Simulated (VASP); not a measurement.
# Cs2TlF3 (P1) in VASP: single point with PBEsol

Aim: the single point of Cs2TlF3 with PBEsol.

All numbers are computed with VASP 6.6.1; they aren't measurements. Logs are shortened: lines on timing, memory, paths and dates and some standing lists are left out, and cuts for length are marked.

## (1) The cell of the first run

The typed cell holds 6 atoms: a = 4.235 Å, b = 5.935 Å, c = 9.002 Å, α = 90.32°, β = 76.42°, γ = 135.51°.

## (2) Single point, PBEsol

Contents of INCAR:

```
ALGO = Normal
EDIFF = 1E-6
ENCUT = 520
GGA = PS
ISIF = 2
ISMEAR = -1
LASPH = T
LCHARG = T
LELF = T
LREAL = F
LVHAR = T
LWAVE = F
NBANDS = 35
NELM = 60
PREC = Accurate
SIGMA = 0.05
```

Contents of KPOINTS:

```
k-points
0
Gamma
  6 6 2
```

Contents of POSCAR:

```
Cs2TlF3
1.0
    4.0401800942     -1.1378870681      0.5606437571
   -2.9901303598      5.1268052272     -0.0242995172
    1.1681938971      0.6660321906      8.9007387873
Cs Tl F
2 1 3
Direct
    0.4733045115      0.2564697652      0.3254262841
    1.1227074928      0.5812226722      0.6755240145
   -0.1597790145     -0.0812737245      0.0004512172
    0.1118528346      0.0784369046      0.6809823792
    0.0010444024      0.4186678843      0.0005125167
    0.4728940692      0.7588691634      0.3205441581
```

Potentials or basis: VASP PAW PBE potentials, release 64 (Cs_sv, Tl_d, F).

Launch:

```sh
cat potpaw_PBE.64/Cs_sv/POTCAR potpaw_PBE.64/Tl_d/POTCAR potpaw_PBE.64/F/POTCAR > POTCAR
mpirun -np 1 vasp_std > vasp.out
```

OUTCAR:

```text
EDIFF = 1E-6
   ENCUT = 520
   GGA = PS
   ISIF = 2
   ISMEAR = -1
   LASPH = T
   LREAL = F
   NELM = 60
   PREC = Accurate

 ion  position               nearest neighbor table
   1  0.473  0.256  0.325-
   2  0.123  0.581  0.676-
   3  0.840  0.919  0.000-   5 2.53   5 2.53   4 2.72   6 2.73
   4  0.112  0.078  0.681-   3 2.72
   5  0.001  0.419  0.001-   3 2.53   3 2.53
   6  0.473  0.759  0.321-   3 2.73

  LATTYP: Found a triclinic cell.
 ALAT       =    10.7542589561
 B/A-ratio  =     0.3867803229
 C/A-ratio  =     0.3937638624
 COS(alpha) =     0.0002355890
 COS(beta)  =     0.1973736538
 COS(gamma) =     0.5801201623

  Lattice vectors:

 A1 = (   4.9720856659,   6.1739170595,  -7.2674065504)
 A2 = (   1.0500497344,   3.9889181591,   0.5363442399)
 A3 = (   4.0401800942,  -1.1378870681,   0.5606437571)

Analysis of symmetry for initial positions (statically):
=====================================================================
 Subroutine PRICEL returns:
 Original cell was already a primitive cell.

 Routine SETGRP: Setting up the symmetry group for a
 triclinic supercell.

 Subroutine GETGRP returns: Found  1 space group operations
 (whereof  1 operations were pure point group operations)
 out of a pool of  2 trial point group operations.

The static configuration has the point symmetry C_1 .

Analysis of symmetry for dynamics (positions and initial velocities):
=====================================================================
 Subroutine PRICEL returns:
 Original cell was already a primitive cell.

 Routine SETGRP: Setting up the symmetry group for a
 triclinic supercell.

 Subroutine GETGRP returns: Found  1 space group operations
 (whereof  1 operations were pure point group operations)
 out of a pool of  2 trial point group operations.

The dynamic configuration has the point symmetry C_1 .

 Subroutine INISYM returns: Found  1 space group operations
 (whereof  1 operations are pure point group operations),
 and found     1 'primitive' translations

----------------------------------------------------------------------------------------

                                     Primitive cell

  volume of cell :     149.7022

  direct lattice vectors                    reciprocal lattice vectors
     4.040180094 -1.137887068  0.560643757     0.304929011  0.177592486 -0.053310015
    -2.990130360  5.126805227 -0.024299517     0.070148893  0.235839228 -0.026854403
     1.168193897  0.666032191  8.900738787    -0.019015496 -0.010542421  0.115634826

  length of vectors
     4.234638544  5.935115995  9.001745765     0.356879182  0.247511954  0.117661143

  position of ions in fractional coordinates (direct lattice)
     0.473304511  0.256469765  0.325426284
     0.122707493  0.581222672  0.675524014
     0.840220985  0.918726275  0.000451217
     0.111852835  0.078436905  0.680982379
     0.001044402  0.418667884  0.000512517
     0.472894069  0.758869163  0.320544158

  ion indices of the primitive-cell ions
   primitive index   ion index
                 1           1
                 2           2
                 3           3
                 4           4
                 5           5
                 6           6

----------------------------------------------------------------------------------------

 KPOINTS: k-points

Automatic generation of k-mesh.
 Grid dimensions read from file:
 generate k-points for:    6    6    2

 Generating k-lattice:

  Cartesian coordinates                     Fractional coordinates (reciprocal lattice)
     0.050821502  0.029598748 -0.008885003     0.166666667  0.000000000  0.000000000
     0.011691482  0.039306538 -0.004475734     0.000000000  0.166666667  0.000000000
    -0.009507748 -0.005271211  0.057817413     0.000000000 -0.000000000  0.500000000

  Length of vectors
     0.059479864  0.041251992  0.058830572

  Shift w.r.t. Gamma in fractional coordinates (k-lattice)
     0.000000000  0.000000000  0.000000000

 Subroutine IBZKPT returns following result:
 ===========================================

 Found     40 irreducible k-points:

 Following reciprocal coordinates:
            Coordinates               Weight
  0.000000  0.000000  0.000000      1.000000
  0.166667  0.000000  0.000000      2.000000
  0.333333  0.000000  0.000000      2.000000
  0.500000  0.000000  0.000000      1.000000
  0.000000  0.166667  0.000000      2.000000
  0.166667  0.166667  0.000000      2.000000
[... 16 lines left out ...]
  0.333333  0.000000  0.500000      2.000000
  0.500000 -0.000000  0.500000      1.000000
 [... further k-points ...]
   k-points           NKPTS =     40   k-points in BZ     NKDIM =     40   number of bands    NBANDS=     35
   number of dos      NEDOS =    301   number of ions     NIONS =      6
   total plane-waves  NPLWV = 107520
   dimension x,y,z NGX =    32 NGY =   48 NGZ =   70
   dimension x,y,z NGXF=    64 NGYF=   96 NGZF=  140
   ions per type =               2   1   3
   NGX,Y,Z   is equivalent  to a cutoff of  12.56, 13.45, 12.93 a.u.
   NGXF,Y,Z  is equivalent  to a cutoff of  25.13, 26.89, 25.86 a.u.
 SYSTEM =  unknown system
   PREC   = accura    normal or accurate (medium, high low for compatibility)
   ISTART =      0    job   : 0-new  1-cont  2-samecut
   ICHARG =      2    charge: 1-file 2-atom 10-const
   ISPIN  =      1    spin polarized calculation?
   LNONCOLLINEAR =      F non collinear calculations
   LSORBIT =      F    spin-orbit coupling
   LASPH  =      T    aspherical Exc in radial PAW
   ENCUT  =  520.0 eV  38.22 Ry    6.18 a.u.   7.87 11.04 16.74*2*pi/ulx,y,z
   NELM   =     60;   NELMIN=  2; NELMDL= -5     # of ELM steps
   EDIFF  = 0.1E-05   stopping-criterion for ELM
   LREAL  =      F    real-space projection
   EDIFFG = 0.1E-04   stopping-criterion for IOM
   NSW    =      0    number of steps for IOM
   IBRION =     -1    ionic relax: 0-MD 1-quasi-New 2-CG
   NFREE  =      0    steps in history (QN), initial steepest desc. (CG)
   ISIF   =      2    stress and relaxation
   ISYM   =      2    0-nonsym 1-usesym 2-fastsym
   POTIM  = 0.5000    time-step for ionic-motion
   TEBEG  =    0.0;   TEEND  =   0.0 temperature during run
   PSTRESS=    0.0 pullay stress
   NELECT =      52.0000    total number of electrons
   NUPDOWN=      -1.0000    fix difference up-down
   EMIN   =  10.00;   EMAX   =-10.00  energy-range for DOS
   EFERMI =   0.00;   METHOD = LEGACY
   ISMEAR =    -1;   SIGMA  =   0.05  broadening in eV -4-tet -1-fermi 0-gaus
   EFERMI_NEDOS =   21; number of points for ismear=-14 and -15
   IALGO  =     38    algorithm
   IMIX   =      4    mixing-type and parameters
     AMIX     =   0.40;   BMIX     =  1.00
     AMIX_MAG =   1.60;   BMIX_MAG =  1.00
  volume/ion in A,a.u.               =      24.95       168.37
  Fermi-wavevector in a.u.,A,eV,Ry     =   1.150800  2.174697 18.018752  1.324341
  Thomas-Fermi vector in A             =   2.287462
   LORBIT       =      0    0 simple, 1 ext, 2 COOP (PROOUT), +10 PAW based schemes
   GGA     = PS    functional components
   LHFCALC =     F    Hartree Fock is set to
   AEXX    =    0.0000 exact exchange contribution
   IVDW    =     0    specifies the selected vdW correction
   LEPSILON=     F    determine dielectric tensor
   LRPA    =     F    only Hartree local field effects (RPA)
 non-spin polarized calculation
  energy-cutoff  :      520.00
  volume of cell :      149.70
 maximum number of plane-waves:      4052
   NGX = 15   NGY = 23   NGZ = 33

 number of electron      51.9999993 magnetization

 Free energy of the ion-electron system (eV)
  ---------------------------------------------------
  ext. energy  EPLUGINS =         0.00000000
  ---------------------------------------------------
  free energy    TOTEN  =       -24.25732986 eV

  energy without entropy =      -24.25732986  energy(sigma->0) =      -24.25732986

 E-fermi :   1.3259     XC(G=0):  -8.9030

 val. band max:        0.2533120085   @ k =   0.0000   0.5000   0.0000
 cond. band min:       3.4033720580   @ k =   0.5000   0.5000   0.0000
 fundamental gap:      3.1500600495
 Fermi energy:         1.3259007633

 k-point     1 :       0.0000    0.0000    0.0000
  band No.  band energies     occupation
      1     -20.3077      2.00000
      2     -19.9445      2.00000
      3     -19.8002      2.00000
      4     -18.7932      2.00000
      5     -18.6834      2.00000
      6      -8.8746      2.00000
[... 27 lines left out ...]
     34       8.2860      0.00000
     35       8.6431      0.00000

 k-point     2 :       0.1667    0.0000    0.0000
  band No.  band energies     occupation
      1     -20.2856      2.00000
      2     -19.8685      2.00000
      3     -19.7296      2.00000
      4     -18.8584      2.00000
      5     -18.7619      2.00000
      6      -8.8371      2.00000
[... 27 lines left out ...]
     34       8.3900      0.00000
     35       8.8071      0.00000

 k-point     3 :       0.3333    0.0000    0.0000
  band No.  band energies     occupation
      1     -20.2621      2.00000
      2     -19.7163      2.00000
      3     -19.6589      2.00000
      4     -18.9001      2.00000
      5     -18.8669      2.00000
      6      -8.8008      2.00000
[... 27 lines left out ...]
     34       9.0673      0.00000
     35       9.6133      0.00000

 k-point     4 :       0.5000    0.0000    0.0000
  band No.  band energies     occupation
      1     -20.2567      2.00000
      2     -19.6672      2.00000
      3     -19.6609      2.00000
      4     -18.8866      2.00000
      5     -18.8570      2.00000
      6      -8.8099      2.00000
[... 27 lines left out ...]
     34       9.1222      0.00000
     35       9.7881      0.00000

 k-point     5 :       0.0000    0.1667    0.0000
  band No.  band energies     occupation
      1     -20.2951      2.00000
      2     -19.9029      2.00000
      3     -19.7610      2.00000
      4     -18.8324      2.00000
      5     -18.7254      2.00000
      6      -8.8601      2.00000
[... 638 lines left out ...]
 k-point    22 :       0.1667    0.0000    0.5000
  band No.  band energies     occupation
      1     -20.2811      2.00000
      2     -19.8788      2.00000
      3     -19.7268      2.00000
      4     -18.8448      2.00000
      5     -18.7724      2.00000
      6      -8.8373      2.00000
[... 27 lines left out ...]
     34       8.5335      0.00000
     35       8.6637      0.00000

 k-point    23 :       0.3333    0.0000    0.5000
  band No.  band energies     occupation
      1     -20.2631      2.00000
      2     -19.7160      2.00000
      3     -19.6565      2.00000
      4     -18.9130      2.00000
      5     -18.8558      2.00000
      6      -8.8010      2.00000
[... 27 lines left out ...]
     34       8.7043      0.00000
     35       9.7664      0.00000

 k-point    24 :       0.5000   -0.0000    0.5000
  band No.  band energies     occupation
      1     -20.2567      2.00000
      2     -19.6674      2.00000
      3     -19.6607      2.00000
      4     -18.8868      2.00000
      5     -18.8568      2.00000
      6      -8.8099      2.00000
[... 27 lines left out ...]
     34       9.1211      0.00000
     35       9.7874      0.00000

 [... further k-points ...]

------------------------ aborting loop because EDIFF is reached ----------------------------------------

  FORCE on cell =-STRESS in cart. coord.  units (eV):
  Direction    XX          YY          ZZ          XY          YZ          ZX
  --------------------------------------------------------------------------------------
  -------------------------------------------------------------------------------------
  Total       -0.0064828     -0.0009346     -0.0715626     -0.0044015      0.0040200      0.0136162
  in kB       -0.0693818     -0.0100024     -0.7658942     -0.0471071      0.0430240      0.1457261
  external PRESSURE =      -0.2817595 kB  Pullay stress =       0.0000000 kB

 VOLUME and BASIS-vectors are now :
 -----------------------------------------------------------------------------
  energy-cutoff  :      520.00
  volume of cell :      149.70
      direct lattice vectors                 reciprocal lattice vectors
     4.040180094 -1.137887068  0.560643757     0.304929011  0.177592486 -0.053310015
    -2.990130360  5.126805227 -0.024299517     0.070148893  0.235839228 -0.026854403
     1.168193897  0.666032191  8.900738787    -0.019015496 -0.010542421  0.115634826

 POSITION                                       TOTAL-FORCE (eV/Angst)
 -----------------------------------------------------------------------------------
      1.52552      0.99305      3.15566        -0.005758      0.001187      0.001686
     -0.45303      3.29011      6.06733        -0.005067      0.001444     -0.002156
      0.64806      3.75435      0.45276         0.005919     -0.001847      0.001011
      1.01289      0.72841      6.12205         0.001368     -0.001173      0.005607
     -1.24705      2.14558     -0.00503         0.000792      0.000083      0.000290
      0.01592      3.56597      3.09976         0.002746      0.000306     -0.006438
 -----------------------------------------------------------------------------------
    total drift:                               -0.000284     -0.000120      0.000430

  FREE ENERGIE OF THE ION-ELECTRON SYSTEM (eV)
  ---------------------------------------------------
  free  energy   TOTEN  =       -24.2573298638 eV

  energy  without entropy=      -24.2573298638  energy(sigma->0) =      -24.25732986
```

Wall time 4.3 min (1 thread of Intel Xeon Platinum 8259CL at 2.50GHz (Skylake/Cascade Lake), shared host); peak memory 0.42 GiB.

Results:

```
Free energy            : -24.2573 eV
Pressure               : 0.0 GPa
Largest force          : 0.007 eV/Å
Band gap on the k mesh : 3.15 eV (least direct gap 3.31 eV)
```

Forces in eV/Å, atoms in the order of the input:
```
Cs  -0.006  0.001  0.002
Cs  -0.005  0.001 -0.002
Tl   0.006 -0.002  0.001
F    0.001 -0.001  0.006
F    0.001  0.000  0.000
F    0.003  0.000 -0.006
```

Caveat: the PAW data sets were made with another functional, which shifts forces and pressure a little; spin-orbit coupling is left out, which moves the levels of the heavy elements.
